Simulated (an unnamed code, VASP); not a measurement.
One calculation of SnGe7, two programs

```
Sn Ge
1.0
     4.20730    0.00000    0.00000
     0.00000    4.20730    0.00000
     0.00000    0.00000   11.62602
Sn Ge
1 7
Direct
  0.00000 0.00000 0.00000
  0.50000 0.50000 0.74097
  0.00000 0.50000 0.61973
  0.50000 0.50000 0.25903
  0.50000 0.00000 0.38027
  0.50000 0.00000 0.86126
  0.00000 0.50000 0.13874
  0.00000 0.00000 0.50000
```

Alike in both runs: task relaxation of cell and atoms; functional PBE; k mesh 8 × 8 × 4; occupations gaussian, width 0.1 eV; no spin polarisation.

|  | VASP | unnamed code |
| --- | --- | --- |
| version | VASP 6.6.1 | unnamed code |
| potentials or method | VASP PAW PBE potentials, release 64 (Sn_d, Ge_d) | scalar-relativistic, plane waves, PAW |
| plane-wave cutoff (eV) | 600 | 420 |
| valence electrons in the cell | 112 | 112 |

|  | VASP | unnamed code | unnamed code less VASP |
| --- | --- | --- | --- |
| gap on the k mesh at the Fermi level, each at its own relaxed structure (eV) | none | none | - |
| relaxed volume (Å³/atom) | 25.40 | 25.41 | +0.003 |
| relaxed length of the cell vector where the two differ most in proportion (Å) | 11.776 | 11.775 | -0.0016 |

A gap of «none» marks a metal or a gap that the smearing closes.

Cost of the runs:

- unnamed code: 258 s of wall time on 1 thread of an Intel Xeon at 2.7 GHz, started by `dft run input.yaml --threads 1 --pin off --max-ram 2560MiB --backend cpu --events-out ev --progress --plain --runs-dir out`.

Each run was timed once on a host shared with other jobs, which can slow it. The unnamed code's time covers its whole relaxation, of 5 steps. The unnamed code was a development build.
